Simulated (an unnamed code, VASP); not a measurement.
One calculation of Ca4Pt, two programs

The input INCAR:

```
  PREC = Accurate
  ENCUT = 520
  EDIFF = 1E-6
  ISMEAR = 0
  SIGMA = 0.1
  LREAL = F
  LASPH = T
  NELM = 80
  ALGO = Fast
  ISIF = 2
  LWAVE = F
  LCHARG = F
  GGA = PE
  NBANDS = 33
```

The input KPOINTS:

```
Automatic mesh
0
Gamma
  8 8 8
```

The input POSCAR:

```
Ca4Pt
1.0
    5.7246876497      0.0000000000      0.0000000000
    0.0000000000      5.7246876497      0.0000000000
    0.0000000000      0.0000000000      5.7246876497
Ca Pt
4 1
Direct
    0.0000000000      0.5000000000      0.5000000000
    0.5000000000      0.0000000000      0.5000000000
    0.5000000000      0.5000000000      0.0000000000
    0.0000000000      0.0000000000      0.0000000000
    0.5000000000      0.5000000000      0.5000000000
```

Input for the unnamed code:

```yaml
crystal:
  lattice:
    - [5.7246876497, 0.0, 0.0]
    - [0.0, 5.7246876497, 0.0]
    - [0.0, 0.0, 5.7246876497]
  atoms:
    - { symbol: Ca, position: [0.0, 0.5, 0.5] }
    - { symbol: Ca, position: [0.5, 0.0, 0.5] }
    - { symbol: Ca, position: [0.5, 0.5, 0.0] }
    - { symbol: Ca, position: [0.0, 0.0, 0.0] }
    - { symbol: Pt, position: [0.5, 0.5, 0.5] }
basis:
  ecutwfc: 420
kpoints:
  mp_grid: { grid: [8, 8, 8] }
hamiltonian:
  xc: pbe
scf:
  occupations: { method: gaussian, width: 0.1 }
output:
  forces: true
  stress: true
  eigenvalues: true
```

Alike in both runs: task single point; functional PBE; k mesh 8 × 8 × 8; occupations gaussian, width 0.1 eV; no spin polarisation.

```csv
,VASP,unnamed code
version,VASP 6.6.1,unnamed code
potentials or method,"VASP PAW PBE potentials, release 64 (Ca_sv, Pt)","scalar-relativistic, plane waves, PAW"
plane-wave cutoff (eV),520,420
valence electrons in the cell,50,58
```

```tsv
	VASP	unnamed code	unnamed code less VASP
gap on the k mesh at the Fermi level (eV)	none	none	-
pressure (GPa)	-0.8	-0.8	-0.04
```

A gap of «none» marks a metal or a gap that the smearing closes. VASP's potentials hold 50 valence electrons a cell and the unnamed code's 58, so a difference there can come from the potentials and not from the codes.

Neither program's run includes spin-orbit coupling.

Cost of the runs:

- unnamed code: 5 s of wall time on 1 thread of an AMD EPYC 9R14 (Zen 4), started by `dft run input.yaml --threads 1 --pin off --max-ram 2048MiB --backend cpu --events-out ev --progress --plain --runs-dir out`.

Each run was timed once on a host shared with other jobs, which can slow it. A run may also have computed things that aren't shown. The unnamed code was a development build.
